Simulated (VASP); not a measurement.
Input of a VASP 6.6.1 run:

The input INCAR:

```
PREC = Accurate
ENCUT = 520
EDIFF = 1E-6
ISMEAR = 0
SIGMA = 0.05
LREAL = F
LASPH = T
NELM = 80
ALGO = Normal
ISIF = 2
LWAVE = F
LCHARG = T
GGA = PE
IVDW = 12
LELF = T
LVHAR = T
NBANDS = 84
```

Contents of KPOINTS:

```
regular mesh
0
Gamma
  3 2 4
```

File POSCAR:

```
Ti12H
1.0
    5.9000000000      0.0000000000      0.0000000000
   -4.4250000000      7.6643250000      0.0000000000
    0.0000000000      0.0000000000      4.6846000000
Ti H
12 1
Direct
    0.0013145112      0.0003409302      0.0051334159
    0.1639583403      0.2191295385      0.5009339111
    0.0056585759      0.3312722255      0.0014633053
    0.1744373665      0.5584143418      0.4961736328
    0.0033456651      0.6708843897     -0.0042340862
    0.1675025595      0.8898165200      0.4972524869
    0.4995319292     -0.0006116651      0.0036092729
    0.6634154433      0.2180793481      0.5047803441
    0.4927585875      0.3309054613      0.0047837596
    0.6612928068      0.5579978667      0.4995141528
    0.5031260142      0.6701271149      0.0002467660
    0.6657124427      0.8889011100      0.4959909064
    0.8337602871      0.4447933771      0.7509979507
```

Potentials or basis: VASP PAW PBE potentials, release 64 (Ti_sv, H).

Command:

```sh
$ cat potpaw_PBE.64/Ti_sv/POTCAR potpaw_PBE.64/H/POTCAR > POTCAR
$ mpirun -np 1 vasp_std > vasp.out
```

Problem. Predict the largest force.

Solution. 0.024 eV/Å.

Problem. Estimate the dispersion energy per atom.

Solution. -0.560 eV.

Stress tensor (GPa, compression positive):
```
-6.77 -0.19 -0.04
-0.19 -6.85 -0.22
-0.04 -0.22 -6.51
```

Caveat: the k points lie up to 0.41 Å⁻¹ apart, too coarse for converged energies and pressures of a metal.

Cost: the PBE+D3(BJ) single point behind this (13 atoms in its input) needed 3.9 min of wall time on one MPI rank of Intel Xeon 6975P-C (Granite Rapids). The host was shared with other jobs, which can slow a run.
